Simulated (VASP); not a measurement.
# Al3Sb2P (P4mm) in VASP: further runs, part 3 of 3

VASP 6.6.1. The steps go on from the part before.

### 4 Relaxation of cell and atoms, PBE

File INCAR:

```
SYSTEM = Al3Sb2P
ALGO     = Normal         ! electronic algorithm
EDIFF    = 1E-6           ! SCF threshold, eV
EDIFFG   = -0.01          ! ionic threshold
ENCUT    = 600            ! plane-wave cutoff, eV
GGA      = PE             ! functional
IBRION   = 2              ! ionic algorithm
ISIF     = 3              ! what is computed and relaxed
ISMEAR   = 0              ! smearing method
LASPH    = .True.         ! aspherical terms in the spheres
LCHARG   = .False.        ! write CHGCAR
LREAL    = .False.        ! projectors in reciprocal space
LWAVE    = .False.        ! write WAVECAR
NELM     = 80             ! most SCF steps
NSW      = 100            ! ionic steps
PREC     = Accurate       ! precision mode
SIGMA    = 0.1            ! smearing width, eV
```

File KPOINTS:

```
k-points
0
Gamma
  10 10 6
  0 0 0
```

File POSCAR:

```
Al3Sb2P
1.0
    4.0782979001      0.0000000000      0.0000000000
    0.0000000000      4.0782979001      0.0000000000
    0.0000000000      0.0000000000      8.5986277610
Al Sb P
3 2 1
Direct
    0.5000000000      0.0000000000      1.0160244852
    0.0000000000      0.5000000000      1.0160244852
    0.0000000000      0.0000000000      0.2155559978
    0.5000000000      0.5000000000      0.3732975594
    0.0000000000      0.0000000000      0.5263245304
    0.5000000000      0.5000000000      0.8527729721
```

Potentials or basis: VASP PAW PBE potentials, release 64 (Al, Sb, P).

Command:

```console
$ cat potpaw_PBE.64/Al/POTCAR potpaw_PBE.64/Sb/POTCAR potpaw_PBE.64/P/POTCAR > POTCAR
$ mpirun -np 1 vasp_std > vasp.out
```

OUTCAR:

```text
SYSTEM = Al3Sb2P
   EDIFF = 1E-6
   EDIFFG = -0.01
   ENCUT = 600
   GGA = PE
   IBRION = 2
   ISIF = 3
   ISMEAR = 0
   LASPH = .True.
   LREAL = .False.
   NELM = 80
   NSW = 100
   PREC = Accurate

 ion  position               nearest neighbor table
   1  0.500  0.000  0.016-   6 2.48   6 2.48   3 2.66   3 2.66   2 2.88   2 2.88   2 2.88   2 2.88

   2  0.000  0.500  0.016-   6 2.48   6 2.48   3 2.66   3 2.66   1 2.88   1 2.88   1 2.88   1 2.88

   3  0.000  0.000  0.216-   1 2.66   2 2.66   2 2.66   1 2.66   5 2.67   4 3.19   4 3.19   4 3.19
                             4 3.19
   4  0.500  0.500  0.373-   5 3.17   5 3.17   5 3.17   5 3.17   3 3.19   3 3.19   3 3.19   3 3.19

   5  0.000  0.000  0.526-   3 2.67   4 3.17   4 3.17   4 3.17   4 3.17
   6  0.500  0.500  0.853-   1 2.48   2 2.48   1 2.48   2 2.48

  LATTYP: Found a simple tetragonal cell.
 ALAT       =     4.0782979001
 C/A-ratio  =     2.1083863836

  Lattice vectors:

 A1 = (   4.0782979001,   0.0000000000,   0.0000000000)
 A2 = (   0.0000000000,   4.0782979001,   0.0000000000)
 A3 = (   0.0000000000,   0.0000000000,   8.5986277610)

Analysis of symmetry for initial positions (statically):
=====================================================================
 Subroutine PRICEL returns:
 Original cell was already a primitive cell.

 Routine SETGRP: Setting up the symmetry group for a
 simple tetragonal supercell.

 Subroutine GETGRP returns: Found  8 space group operations
 (whereof  8 operations were pure point group operations)
 out of a pool of 16 trial point group operations.

The static configuration has the point symmetry C_4v.

Analysis of symmetry for dynamics (positions and initial velocities):
=====================================================================
 Subroutine PRICEL returns:
 Original cell was already a primitive cell.

 Routine SETGRP: Setting up the symmetry group for a
 simple tetragonal supercell.

 Subroutine GETGRP returns: Found  8 space group operations
 (whereof  8 operations were pure point group operations)
 out of a pool of 16 trial point group operations.

The dynamic configuration has the point symmetry C_4v.

 Subroutine INISYM returns: Found  8 space group operations
 (whereof  8 operations are pure point group operations),
 and found     1 'primitive' translations

----------------------------------------------------------------------------------------

                                     Primitive cell

  volume of cell :     143.0168

  direct lattice vectors                    reciprocal lattice vectors
     4.078297900  0.000000000  0.000000000     0.245200332  0.000000000  0.000000000
     0.000000000  4.078297900  0.000000000     0.000000000  0.245200332  0.000000000
     0.000000000  0.000000000  8.598627761     0.000000000  0.000000000  0.116297627

  length of vectors
     4.078297900  4.078297900  8.598627761     0.245200332  0.245200332  0.116297627

  position of ions in fractional coordinates (direct lattice)
     0.500000000  0.000000000  0.016024485
     0.000000000  0.500000000  0.016024485
     0.000000000  0.000000000  0.215555998
     0.500000000  0.500000000  0.373297559
     0.000000000  0.000000000  0.526324530
     0.500000000  0.500000000  0.852772972

  ion indices of the primitive-cell ions
   primitive index   ion index
                 1           1
                 2           2
                 3           3
[... 55 lines left out ...]
  0.200000  0.000000  0.166667      8.000000
 [... further k-points ...]
   k-points           NKPTS =     84   k-points in BZ     NKDIM =     84   number of bands    NBANDS=     16
   number of dos      NEDOS =    301   number of ions     NIONS =      6
   total plane-waves  NPLWV =  90720
   dimension x,y,z NGX =    36 NGY =   36 NGZ =   70
   dimension x,y,z NGXF=    72 NGYF=   72 NGZF=  140
   ions per type =               3   2   1
   NGX,Y,Z   is equivalent  to a cutoff of  14.67, 14.67, 13.53 a.u.
   NGXF,Y,Z  is equivalent  to a cutoff of  29.35, 29.35, 27.07 a.u.
 SYSTEM =  Al3Sb2P
   PREC   = accura    normal or accurate (medium, high low for compatibility)
   ISTART =      0    job   : 0-new  1-cont  2-samecut
   ICHARG =      2    charge: 1-file 2-atom 10-const
   ISPIN  =      1    spin polarized calculation?
   LNONCOLLINEAR =      F non collinear calculations
   LSORBIT =      F    spin-orbit coupling
   LASPH  =      T    aspherical Exc in radial PAW
   ENCUT  =  600.0 eV  44.10 Ry    6.64 a.u.   8.15  8.15 17.17*2*pi/ulx,y,z
   NELM   =     80;   NELMIN=  2; NELMDL= -5     # of ELM steps
   EDIFF  = 0.1E-05   stopping-criterion for ELM
   LREAL  =      F    real-space projection
   EDIFFG = -.1E-01   stopping-criterion for IOM
   NSW    =    100    number of steps for IOM
   IBRION =      2    ionic relax: 0-MD 1-quasi-New 2-CG
   NFREE  =      1    steps in history (QN), initial steepest desc. (CG)
   ISIF   =      3    stress and relaxation
   ISYM   =      2    0-nonsym 1-usesym 2-fastsym
   POTIM  = 0.5000    time-step for ionic-motion
   TEBEG  =    0.0;   TEEND  =   0.0 temperature during run
   PSTRESS=    0.0 pullay stress
   NELECT =      24.0000    total number of electrons
   NUPDOWN=      -1.0000    fix difference up-down
   EMIN   =  10.00;   EMAX   =-10.00  energy-range for DOS
   EFERMI =   0.00;   METHOD = LEGACY
   ISMEAR =     0;   SIGMA  =   0.10  broadening in eV -4-tet -1-fermi 0-gaus
   EFERMI_NEDOS =   21; number of points for ismear=-14 and -15
   IALGO  =     38    algorithm
   IMIX   =      4    mixing-type and parameters
     AMIX     =   0.40;   BMIX     =  1.00
     AMIX_MAG =   1.60;   BMIX_MAG =  1.00
  volume/ion in A,a.u.               =      23.84       160.85
  Fermi-wavevector in a.u.,A,eV,Ry     =   0.902990  1.706404 11.094065  0.815391
  Thomas-Fermi vector in A             =   2.026261
   LORBIT       =      0    0 simple, 1 ext, 2 COOP (PROOUT), +10 PAW based schemes
   GGA     = PE    functional components
   LHFCALC =     F    Hartree Fock is set to
   AEXX    =    0.0000 exact exchange contribution
   IVDW    =     0    specifies the selected vdW correction
   LEPSILON=     F    determine dielectric tensor
   LRPA    =     F    only Hartree local field effects (RPA)
 conjugate gradient relaxation of ions
 non-spin polarized calculation
 Gauss-broadening in eV      SIGMA  =   0.10
  energy-cutoff  :      600.00
  volume of cell :      143.02
 maximum number of plane-waves:      4824
 NGX is ok and might be reduce to    36

--------------------------------------- Ionic step        1  -------------------------------------------

 number of electron      24.0000001 magnetization

 Free energy of the ion-electron system (eV)
  ---------------------------------------------------
  ext. energy  EPLUGINS =         0.00000000
  ---------------------------------------------------
  free energy    TOTEN  =       -24.41424722 eV

  energy without entropy =      -24.39859442  energy(sigma->0) =      -24.40642082

------------------------ aborting loop because EDIFF is reached ----------------------------------------

  FORCE on cell =-STRESS in cart. coord.  units (eV):
  Direction    XX          YY          ZZ          XY          YZ          ZX
  --------------------------------------------------------------------------------------
  -------------------------------------------------------------------------------------
  Total       -0.0319979     -0.0319979      0.0363266      0.0000000      0.0000000      0.0000000
  in kB       -0.3584633     -0.3584633      0.4069568      0.0000000      0.0000000      0.0000000
  external PRESSURE =      -0.1033233 kB  Pullay stress =       0.0000000 kB
[... 67 lines left out ...]
--------------------------------------- Ionic step        3  -------------------------------------------

 number of electron      24.0000000 magnetization

 Free energy of the ion-electron system (eV)
  ---------------------------------------------------
  ext. energy  EPLUGINS =         0.00000000
  ---------------------------------------------------
  free energy    TOTEN  =       -24.41433690 eV

  energy without entropy =      -24.39877902  energy(sigma->0) =      -24.40655796

 E-fermi :   6.1049     XC(G=0):  -9.3358

 val. band max:        6.1035992678   @ k =   0.5000   0.1000   0.0000
 cond. band min:       6.1076964539   @ k =   0.2000   0.1000   0.0000
 fundamental gap:      0.0040971861
 Fermi energy:         6.1048587403

 k-point     1 :       0.0000    0.0000    0.0000
  band No.  band energies     occupation
      1      -5.9567      2.00000
      2      -5.2693      2.00000
      3      -2.1281      2.00000
      4       0.0813      2.00000
      5       2.9287      2.00000
      6       2.9287      2.00000
[... 433 lines left out ...]
      3      -1.9196      2.00000
      4      -0.7070      2.00000
      5       1.5920      2.00000
      6       2.2043      2.00000
[... 8 lines left out ...]
     15       8.0045      0.00000
     16       8.5819      0.00000

 [... further k-points ...]
[... 5 lines left out ...]
  --------------------------------------------------------------------------------------
  -------------------------------------------------------------------------------------
  Total        0.0004237      0.0004237     -0.0084195      0.0000000      0.0000000     -0.0000000
  in kB        0.0047487      0.0047487     -0.0943529      0.0000000      0.0000000     -0.0000000
  external PRESSURE =      -0.0282852 kB  Pullay stress =       0.0000000 kB
[... 21 lines left out ...]
  FREE ENERGIE OF THE ION-ELECTRON SYSTEM (eV)
  ---------------------------------------------------
  free  energy   TOTEN  =       -24.4143368992 eV

  energy  without entropy=      -24.3987790202  energy(sigma->0) =      -24.40655796

 reached required accuracy - stopping structural energy minimisation
```

Wall time 9 min (1 thread of Intel Xeon 8259CL, shared host); peak memory 0.48 GiB.

What came out:

* Free energy: -24.4143 eV
* Relaxed volume: 23.83 Å³/atom
* Relaxed cell: a = 4.077 Å, b = 4.077 Å, c = 8.602 Å, α = 90.00°, β = 90.00°, γ = 90.00°
* Space group after relaxing (to 0.1 Å): P4mm (No. 99)
* Energy gained by relaxing: 0.0 meV/atom
* Ionic steps: 3
* Pressure after relaxing: 0.0 GPa
* Largest force after relaxing: 0.004 eV/Å
* Band gap on the k mesh: zero (bands 12 and 13 overlap by 1.95 eV)

Forces on the atoms (eV/Å):
```
Al   0.000  0.000 -0.003
Al   0.000  0.000 -0.003
Al   0.000  0.000  0.004
Sb   0.000  0.000 -0.003
Sb   0.000  0.000  0.001
P    0.000  0.000  0.004
```

Final structure:
```
CELL_PARAMETERS angstrom
4.07671 0.00000 0.00000
0.00000 4.07671 0.00000
0.00000 0.00000 8.60242
ATOMIC_POSITIONS crystal
Al 0.50000 0.00000 0.01597
Al 0.00000 0.50000 0.01597
Al 0.00000 0.00000 0.21534
Sb 0.50000 0.50000 0.37324
Sb 0.00000 0.00000 0.52658
P 0.50000 0.50000 0.85292
```

Levels at points of the mesh, in eV from the Fermi level:
| k point | band 10 | band 11 | band 12 | band 13 | band 14 | band 15 |
| --- | --- | --- | --- | --- | --- | --- |
| (0.00, 0.00, 0.00) | -2.11 | -0.48 | -0.29 | 0.59 | 0.59 | 1.11 |
| (0.50, 0.00, 0.00) | -1.14 | -0.22 | -0.08 | 0.58 | 0.77 | 1.57 |
| (0.50, 0.50, 0.00) | -2.71 | -2.36 | -2.36 | -0.53 | 1.60 | 1.87 |
| (0.00, 0.00, 0.50) | -1.22 | -0.69 | -0.27 | 0.97 | 0.97 | 1.89 |
| (0.50, 0.00, 0.50) | -0.16 | -0.14 | -0.12 | 0.61 | 0.72 | 1.12 |
| (0.50, 0.50, 0.50) | -2.27 | -1.81 | -1.81 | -1.43 | 0.40 | 0.72 |

Caveat: spin-orbit coupling is left out, which moves the levels of the heavy elements.
